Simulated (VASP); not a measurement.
Set up this calculation in VASP 6.6.1, as the native input.

```
Task                   : single point
Functional             : LDA
Potentials or basis    : VASP PAW LDA potentials, release 64 (Mg, O)
Cutoff                 : 520 eV
k mesh                 : 10 × 10 × 10
Occupations            : gaussian, width 0.02 eV
Spin                   : no spin polarisation
Dipole correction      : no
Further INCAR settings : ALGO = Normal; EDIFF = 1e-06; NBANDS = 11
```

The structure of MgO lies in POSCAR:

```
MgO
1.0
    0.0000000000      2.0803230000      2.0803230000
    2.0803230000      0.0000000000      2.0803230000
    2.0803230000      2.0803230000      0.0000000000
Mg O
1 1
Direct
    0.0000000000      0.0000000000      0.0000000000
    0.5000000000      0.5000000000      0.5000000000
```

One way to write it, as run:

INCAR

```
SYSTEM = MgO
PREC = Accurate
ENCUT = 520
EDIFF = 1E-6
ISMEAR = 0
SIGMA = 0.02
LREAL = .FALSE.
LASPH = .TRUE.
NELM = 80
ALGO = Normal
ISIF = 2
LWAVE = .FALSE.
LCHARG = .FALSE.
GGA = CA
NBANDS = 11
```

KPOINTS

```
Automatic mesh
0
G
  10 10 10
  0 0 0
```

Potentials or basis: VASP PAW LDA potentials, release 64 (Mg, O).

Launch:

```sh
$ cat potpaw_LDA.64/Mg/POTCAR potpaw_LDA.64/O/POTCAR > POTCAR
$ mpirun -np 1 vasp_std > vasp.out
```

It gave:

| Item | Value |
| --- | --- |
| Pressure | -1.9 GPa |
| Band gap on the k mesh | 5.02 eV |

It took 7 s on 1 thread of Intel(R) Xeon(R) Platinum 8375C CPU @ 2.90GHz (Ice Lake) (shared host), peak memory 0.13 GiB.
